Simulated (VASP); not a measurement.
Here is a VASP 6.6.1 calculation.

File INCAR:

```
SYSTEM = LiBiSe2
PREC = Accurate
ENCUT = 750
EDIFF = 1E-6
ISMEAR = 0
SIGMA = 0.01
LREAL = .FALSE.
LASPH = .TRUE.
NELM = 120
ALGO = Normal
ISIF = 2
LWAVE = .FALSE.
LCHARG = .FALSE.
NBANDS = 23
GGA_COMPAT = .FALSE.
```

The input KPOINTS:

```
Automatic mesh
0
G
  4 4 4
  0 0 0
```

Contents of POSCAR:

```
LiBiSe2
1.0
    2.0599089268      1.1892889734      6.6134011414
   -2.0599089268      1.1892889734      6.6134011414
    0.0000000000     -2.3785779468      6.6134011414
Li Bi Se
1 1 2
Direct
    1.0000000000      0.0000000000      0.0000000000
    0.5000000000      0.5000000000      0.5000000000
    0.2543314314      0.2543314314      0.2543314314
    0.7456685686      0.7456685686      0.7456685686
```

Potentials or basis: VASP PAW LDA potentials, release 64 (Li_sv, Bi_d, Se).

Launch:

```console
$ cat potpaw_LDA.64/Li_sv/POTCAR potpaw_LDA.64/Bi_d/POTCAR potpaw_LDA.64/Se/POTCAR > POTCAR
$ mpirun -np 1 vasp_std > vasp.out
```

(1) Predict the band gap on the k mesh.

(2) What does it give for the largest force?

(3) What does it give for the pressure?

Answers

(1) 0.92 eV.

(2) 0.018 eV/Å.

(3) -2.8 GPa.

Caveat: the k points lie up to 0.45 Å⁻¹ apart; spin-orbit coupling is left out, which moves the levels of the heavy elements.

The LDA single point behind this (4 atoms in its input) needed 3 min of wall time on one MPI rank of Intel Xeon 8481C. The host was shared, so the time is rough.
